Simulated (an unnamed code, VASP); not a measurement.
## One calculation of Mo, two programs

```
CELL_PARAMETERS angstrom
-1.58023 1.58023 1.58023
1.58023 -1.58023 1.58023
1.58023 1.58023 -1.58023
ATOMIC_POSITIONS crystal
Mo 0.00000 0.00000 0.00000
```

Alike in both runs: functional PBE; k mesh 18 × 18 × 18; occupations gaussian, width 0.1 eV; no spin polarisation.

The unnamed code relaxed the structure, and its values are those at the end. VASP's run is a single point on that final structure, the one shown.

```csv
,VASP,unnamed code
version,VASP 6.6.1,unnamed code
potentials or method,"VASP PAW PBE potentials, release 64 (Mo_sv)","scalar-relativistic, plane waves, PAW"
plane-wave cutoff (eV),500,420
valence electrons in the cell,14,14
```

The unnamed code gave:

- gap on the k mesh at the Fermi level (eV): none
- pressure (GPa): 0.0

**Question.** Estimate VASP's values.

**Answer.** gap on the k mesh at the Fermi level (eV): none; pressure (GPa): 0.5.

A gap of «none» marks a metal or a gap that the smearing closes. With one functional, cell and mesh, what is left measures potentials, basis and numerics.

Time and hardware:

|  | unnamed code | VASP |
| --- | --- | --- |
| wall time | 4.3 s | not given |
| run on | 2 threads | 1 core |
| processor | Intel Xeon Platinum 8488C (Sapphire Rapids) | Intel Xeon 8259CL |
| launch command | `dft run input.yaml --threads 2 --pin off --max-ram 5120MiB --backend cpu --events-out ev --progress --plain --runs-dir out` | `mpirun -np 1 vasp_std > vasp.out` |

Each run was timed once on a shared host, so it is rough. The unnamed code's time covers its whole relaxation, of 4 steps. The unnamed code was a development build. These times show the scale of the cost.
